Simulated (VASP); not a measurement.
A run of VASP 6.6.1:

Contents of INCAR:

```
PREC     = Accurate       # precision mode
ENCUT    = 520            # plane-wave cutoff, eV
EDIFF    = 1E-6           # SCF threshold, eV
ISMEAR   = 0              # smearing method
SIGMA    = 0.1            # smearing width, eV
LREAL    = False          # projectors in reciprocal space
LASPH    = True           # aspherical terms in the spheres
NELM     = 150            # most SCF steps
ALGO     = Normal         # electronic algorithm
ISIF     = 2              # what is computed and relaxed
LWAVE    = False          # write WAVECAR
LCHARG   = False          # write CHGCAR
ISPIN    = 2              # spin polarisation
MAGMOM   = 4.04 4.04 4.04 4.04 4.04 0 0 0 0 0 # initial moments
LORBIT   = 11             # projections on sites
LMAXMIX  = 4              # l up to which the mixer works
LDIPOL   = True         
IDIPOL   = 3            
DIPOL    = 0.5 0.5 0.500
GGA      = PS             # functional
NBANDS   = 62             # bands
KPAR     = 4
```

Contents of KPOINTS:

```
regular mesh
0
Gamma
  10 10 1
```

Contents of POSCAR:

```
MnS
1.0
    3.4913561605      0.0000000000      0.0000000000
    0.0000000000      3.4913561605      0.0000000000
    0.0000000000      0.0000000000     24.8750464664
Mn S
5 5
Direct
    0.5000000000      0.5000000000      0.3074439410
    0.0000000000      0.0000000000      0.3983807449
    0.5000000000      0.5000000000      0.4999999970
    0.0000000000      0.0000000000      0.6016192600
    0.5000000000      0.5000000000      0.6925560559
    0.0000000000      0.0000000000      0.2991509751
    0.5000000000      0.5000000000      0.4045648568
    0.0000000000      0.0000000000      0.5000000016
    0.5000000000      0.5000000000      0.5954351400
    0.0000000000      0.0000000000      0.7008490277
```

Potentials or basis: VASP PAW PBE potentials, release 64 (Mn_pv, S).

Launch:

```sh
$ cat potpaw_PBE.64/Mn_pv/POTCAR potpaw_PBE.64/S/POTCAR > POTCAR
$ mpirun -np 4 vasp_std > vasp.out
```

Hardware: 4 MPI ranks on Intel(R) Xeon(R) Platinum 8259CL CPU @ 2.50GHz (Skylake/Cascade Lake), on a shared host.

Task: Estimate the wall time of this run.

Result: Run time: 12 min on 4 MPI ranks on Intel(R) Xeon(R) Platinum 8259CL CPU @ 2.50GHz (Skylake/Cascade Lake), on a shared host, peak memory 0.85 GiB a rank. Counts: scf iterations 33, k points 21.
